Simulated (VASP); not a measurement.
Input of a VASP 6.6.1 run:

INCAR

```
PREC = Accurate
ENCUT = 500
EDIFF = 1E-6
ISMEAR = 0
SIGMA = 0.2
LREAL = F
LASPH = T
NELM = 120
ALGO = Normal
ISIF = 2
LWAVE = F
LCHARG = F
GGA = PE
NBANDS = 26
GGA_COMPAT = F
```

File KPOINTS:

```
regular mesh
0
Gamma
  4 4 4
```

The input POSCAR:

```
Si5Ge
1.0
    4.9012852666      0.0000000027      0.0000000000
   -2.4506426356      4.2446375507      0.0000000000
    0.0000000000      0.0000000000      4.4972921119
Si Ge
5 1
Direct
    0.0000000000      0.6422330961      0.0000000000
    0.3333333333      0.6666666667      0.5000000000
    0.6422330961      0.0000000000      0.0000000000
    0.6666666667      0.3333333333      0.5000000000
    0.3577669039      0.3577669039      0.0000000000
    0.0000000000      0.0000000000      0.5000000000
```

Potentials or basis: VASP PAW PBE potentials, release 64 (Si, Ge_d).

The run is started by

```sh
$ cat potpaw_PBE.64/Si/POTCAR potpaw_PBE.64/Ge_d/POTCAR > POTCAR
$ mpirun -np 1 vasp_std > vasp.out
```

Task: Estimate the largest force.

Result: 0.003 eV/Å.

Task: Predict the pressure.

Result: -0.1 GPa.

Forces on the atoms (eV/Å):
```
Si   0.002 -0.003  0.000
Si   0.000  0.000  0.000
Si  -0.003  0.000  0.000
Si   0.000  0.000  0.000
Si   0.002  0.003  0.000
Ge   0.000  0.000  0.000
```

Caveat: the k points lie up to 0.37 Å⁻¹ apart, too coarse for converged energies and pressures of a metal.

The PBE single point behind this (6 atoms in its input) took 25 s of wall time on one MPI rank of Intel Xeon 8259CL. The host was shared with other jobs, which can slow a run.
